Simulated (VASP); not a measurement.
Wanted: the native input for a VASP 6.6.1 run.

| Property | Result |
| --- | --- |
| Task | single point |
| Functional | PBE |
| Potentials or basis | VASP PAW PBE potentials, release 64 (Sc_sv, In_d, As) |
| Cutoff | 500 eV |
| k mesh | 3 × 3 × 3 |
| Occupations | gaussian, width 0.2 eV |
| Spin | no spin polarisation |
| Dipole correction | no |
| Further INCAR settings | ALGO = Normal; EDIFF = 1e-06; NBANDS = 36 |

The structure of ScIn3As lies in POSCAR:

```
ScIn3As
1.0
    6.1323498378      0.0000000000      0.0000000000
   -3.0661749189      5.3107707444      0.0000000000
    0.0000000000      0.0000000000      5.1272123835
Sc In As
1 3 1
Direct
    0.0000000000      0.0000000000      0.0000000000
    0.5000000000      0.0000000000      0.0000000000
    0.0000000000      0.5000000000      0.0000000000
    0.5000000000      0.5000000000      0.0000000000
    0.0000000000      0.0000000000      0.5000000000
```

The cell was generated, and may not be a known phase.

These files were run (other wordings do the same):

INCAR

```
SYSTEM = ScIn3As
  ALGO = Normal
  EDIFF = 1E-6
  ENCUT = 500
  GGA = PE
  GGA_COMPAT = .FALSE.
  ISIF = 2
  ISMEAR = 0
  LASPH = .TRUE.
  LCHARG = .TRUE.
  LELF = .TRUE.
  LREAL = .FALSE.
  LVHAR = .TRUE.
  LWAVE = .FALSE.
  NBANDS = 36
  NELM = 120
  PREC = Accurate
  SIGMA = 0.2
```

KPOINTS

```
k-points
0
G
  3 3 3
  0 0 0
```

Potentials or basis: VASP PAW PBE potentials, release 64 (Sc_sv, In_d, As).

The run is started by

```console
$ cat potpaw_PBE.64/Sc_sv/POTCAR potpaw_PBE.64/In_d/POTCAR potpaw_PBE.64/As/POTCAR > POTCAR
$ mpirun -np 1 vasp_std > vasp.out
```

It gave:

```json
{
  "Pressure": "0.2 GPa",
  "Band gap on the k mesh": "zero (an odd number of electrons rules out a gap without spin polarisation)"
}
```

Caveat: the k points lie up to 0.41 Å⁻¹ apart, too coarse for converged energies and pressures of a metal; spin-orbit coupling is left out, which moves the levels of the heavy elements.

Run time: 56 s on 1 thread of Intel Xeon 8481C, with other jobs on the host, peak memory 0.3 GiB.
